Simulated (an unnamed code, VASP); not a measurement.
**Two plane-wave programs on SiF5**

The input INCAR:

```
SYSTEM = SiF5
ALGO = Normal
EDIFF = 1E-7
EDIFFG = -0.08
ENCUT = 600
GGA = PE
IBRION = 2
ISIF = 3
ISMEAR = 0
LASPH = .TRUE.
LCHARG = .FALSE.
LREAL = .FALSE.
LWAVE = .FALSE.
NELM = 80
NSW = 36
PREC = Accurate
SIGMA = 0.2
```

KPOINTS

```
k-points
0
G
  4 4 3
  0 0 0
```

Contents of POSCAR:

```
SiF5
1.0
    5.4000000000      0.0000000000      0.0000000000
   -2.7000000000      4.6765371800      0.0000000000
    0.0000000000      0.0000000000      6.0000000000
Si F
2 10
Direct
    0.3333333300      0.6666666700      0.2500000000
    0.6666666700      0.3333333300      0.7500000000
    0.6760000000      0.8380000000      0.2500000000
    0.1620000000      0.3240000000      0.2500000000
    0.1620000000      0.8380000000      0.2500000000
    0.3333333300      0.6666666700      0.9750000000
    0.3333333300      0.6666666700      0.5250000000
    0.8380000000      0.6760000000      0.7500000000
    0.8380000000      0.1620000000      0.7500000000
    0.3240000000      0.1620000000      0.7500000000
    0.6666666700      0.3333333300      0.4750000000
    0.6666666700      0.3333333300      0.0250000000
```

Input for the unnamed code:

```yaml
crystal:
  lattice:
    - [5.4, 0.0, 0.0]
    - [-2.7, 4.67653718, 0.0]
    - [0.0, 0.0, 6.0]
  atoms:
    - { symbol: Si, position: [0.33333333, 0.66666667, 0.25] }
    - { symbol: Si, position: [0.66666667, 0.33333333, 0.75] }
    - { symbol: F, position: [0.676, 0.838, 0.25] }
    - { symbol: F, position: [0.162, 0.324, 0.25] }
    - { symbol: F, position: [0.162, 0.838, 0.25] }
    - { symbol: F, position: [0.33333333, 0.66666667, 0.975] }
    - { symbol: F, position: [0.33333333, 0.66666667, 0.525] }
    - { symbol: F, position: [0.838, 0.676, 0.75] }
    - { symbol: F, position: [0.838, 0.162, 0.75] }
    - { symbol: F, position: [0.324, 0.162, 0.75] }
    - { symbol: F, position: [0.66666667, 0.33333333, 0.475] }
    - { symbol: F, position: [0.66666667, 0.33333333, 0.025] }
basis:
  ecutwfc: 420
kpoints:
  mp_grid: { grid: [4, 4, 3] }
hamiltonian:
  xc: pbe
scf:
  occupations: { method: gaussian, width: 0.2 }
  lower_state_search: "off"
output:
  forces: true
  stress: true
  eigenvalues: true
relax:
  adjacent_minimum: "off"
  f_tol: 0.08
  max_steps: 16
  cell: { stress_tol: 0.8 }
```

Alike in both runs: task relaxation of cell and atoms; functional PBE; k mesh 4 × 4 × 3; occupations gaussian, width 0.2 eV; no spin polarisation.

```csv
,VASP,unnamed code
version,VASP 6.6.1,unnamed code
potentials or method,"VASP PAW PBE potentials, release 64 (Si, F), cutoff 600 eV","scalar-relativistic, plane waves, PAW"
valence electrons in the cell,78,78
```

```csv
,VASP,unnamed code,unnamed code less VASP
relaxed volume (Å³/atom),15.96,16.48,+0.522
relaxed length of the cell vector where the two differ most in proportion (Å),6.445,6.616,+0.1709
```

Noted on VASP's run: the volume moved by over 15 %.

Cost of the runs:

- unnamed code: 23 s of wall time on 1 thread of an AMD EPYC 9R45 (Zen 5), started by `dft run input.yaml --threads 1 --pin off --max-ram 2560MiB --backend cpu --events-out ev --progress --plain --runs-dir out`.

Each run was timed once on a host shared with other jobs, which can slow it. The unnamed code's time covers its whole relaxation, of 11 steps. The unnamed code was a development build. These times show the scale of the cost.
